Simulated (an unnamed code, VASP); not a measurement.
Ga2O3: VASP beside the unnamed code

Contents of INCAR:

```
PREC = Accurate
ENCUT = 520
EDIFF = 1E-6
ISMEAR = 0
SIGMA = 0.02
LREAL = Auto
LASPH = True
NELM = 100
ALGO = Normal
ISIF = 2
LWAVE = False
LCHARG = False
LDIPOL = True
IDIPOL = 3
DIPOL = 0.5 0.5 0.500
GGA = PE
NBANDS = 153
```

KPOINTS

```
Automatic mesh
0
Gamma
  8 4 1
```

POSCAR

```
Ga2O3
1.0
    3.0371000000      0.0000000000      0.0000000000
    0.0000000000      5.7981000000      0.0000000000
    0.0000000000      0.0000000000     29.9705507545
O Ga
18 12
Direct
    0.5000000000      0.2819711018      0.2319276962
    0.5000000000      0.7142248557      0.2325552968
    0.0000000000      0.0007630276      0.2974518306
    0.0000000000      0.4934854706      0.3046499737
    0.5000000000      0.7782822464      0.3674440606
    0.5000000000      0.2219431213      0.3697419805
    0.0000000000      0.0214534183      0.4309990301
    0.0000000000      0.4694129289      0.4334862023
    0.5000000000      0.7530241962      0.4982350842
    0.5000000000      0.2398672405      0.5017649179
    0.0000000000      0.5234785464      0.5665137903
    0.0000000000      0.9714380804      0.5690009663
    0.5000000000      0.7709483914      0.6302580132
    0.5000000000      0.2146092293      0.6325559407
    0.0000000000      0.4994060151      0.6953500262
    0.0000000000      0.9921284494      0.7025481705
    0.5000000000      0.2786667213      0.7674446983
    0.5000000000      0.7109204553      0.7680723046
    0.0000000000      0.4976532978      0.2412783509
    0.5000000000      0.9989228204      0.2618279955
    0.5000000000      0.5000156990      0.3388360184
    0.0000000000      0.9854266808      0.3628689013
    0.5000000000      0.2586591462      0.4371119583
    0.0000000000      0.7461662843      0.4634579447
    0.0000000000      0.2467251922      0.5365420561
    0.5000000000      0.7342323221      0.5628880439
    0.0000000000      0.0074648038      0.6371311019
    0.5000000000      0.4928758062      0.6611639836
    0.5000000000      0.9939687410      0.7381720098
    0.0000000000      0.4952382793      0.7587216528
```

Input for the unnamed code:

```yaml
crystal:
  lattice:
    - [3.0371, 0.0, 0.0]
    - [0.0, 5.7981, 0.0]
    - [0.0, 0.0, 29.9705507545]
  atoms:
    - { symbol: O, position: [0.5, 0.2819711018, 0.2319276962] }
    - { symbol: O, position: [0.5, 0.7142248557, 0.2325552968] }
    - { symbol: Ga, position: [0.0, 0.4976532978, 0.2412783509] }
    - { symbol: Ga, position: [0.5, 0.9989228204, 0.2618279955] }
    - { symbol: O, position: [0.0, 0.0007630276, 0.2974518306] }
    - { symbol: O, position: [0.0, 0.4934854706, 0.3046499737] }
    - { symbol: Ga, position: [0.5, 0.500015699, 0.3388360184] }
    - { symbol: Ga, position: [0.0, 0.9854266808, 0.3628689013] }
    - { symbol: O, position: [0.5, 0.7782822464, 0.3674440606] }
    - { symbol: O, position: [0.5, 0.2219431213, 0.3697419805] }
    - { symbol: O, position: [0.0, 0.0214534183, 0.4309990301] }
    - { symbol: O, position: [0.0, 0.4694129289, 0.4334862023] }
    - { symbol: Ga, position: [0.5, 0.2586591462, 0.4371119583] }
    - { symbol: Ga, position: [0.0, 0.7461662843, 0.4634579447] }
    - { symbol: O, position: [0.5, 0.7530241962, 0.4982350842] }
    - { symbol: O, position: [0.5, 0.2398672405, 0.5017649179] }
    - { symbol: Ga, position: [0.0, 0.2467251922, 0.5365420561] }
    - { symbol: Ga, position: [0.5, 0.7342323221, 0.5628880439] }
    - { symbol: O, position: [0.0, 0.5234785464, 0.5665137903] }
    - { symbol: O, position: [0.0, 0.9714380804, 0.5690009663] }
    - { symbol: O, position: [0.5, 0.7709483914, 0.6302580132] }
    - { symbol: O, position: [0.5, 0.2146092293, 0.6325559407] }
    - { symbol: Ga, position: [0.0, 0.0074648038, 0.6371311019] }
    - { symbol: Ga, position: [0.5, 0.4928758062, 0.6611639836] }
    - { symbol: O, position: [0.0, 0.4994060151, 0.6953500262] }
    - { symbol: O, position: [0.0, 0.9921284494, 0.7025481705] }
    - { symbol: Ga, position: [0.5, 0.993968741, 0.7381720098] }
    - { symbol: Ga, position: [0.0, 0.4952382793, 0.7587216528] }
    - { symbol: O, position: [0.5, 0.2786667213, 0.7674446983] }
    - { symbol: O, position: [0.5, 0.7109204553, 0.7680723046] }
scf:
  occupations: { method: gaussian, width: 0.02 }
output: {}
kpoints:
  mp_grid: { grid: [8, 4, 1] }
hamiltonian:
  xc: pbe
efield:
  axis: 3
  dipole_correction: true
```

Alike in both runs: task single point; functional PBE; k mesh 8 × 4 × 1; occupations gaussian, width 0.02 eV; no spin polarisation.

|  | VASP | unnamed code |
| --- | --- | --- |
| version | VASP 6.6.1 | unnamed code |
| potentials or method | VASP PAW PBE potentials, release 64 (O, Ga_d) | scalar-relativistic, plane waves, PAW |
| plane-wave cutoff (eV) | 520 | 420 |
| valence electrons in the cell | 264 | 264 |

```tsv
	VASP	unnamed code	unnamed code less VASP
gap on the k mesh at the Fermi level (eV)	2.31	2.32	+0.017
least direct gap on the mesh (eV)	2.32	2.33	+0.017
```

The functional is the same, so the differences come from potentials, cutoffs and numerics.

Run times:

- unnamed code: 40 s of wall time on 4 threads of an Intel Xeon, started by `dft run input.yaml --threads 4 --pin off --max-ram 11776MiB --backend cpu --events-out ev --progress --plain --runs-dir out`.

Each time is that of a single run on a host shared with other jobs, which can slow it. A time includes anything else that the run computed. The unnamed code was a development build.
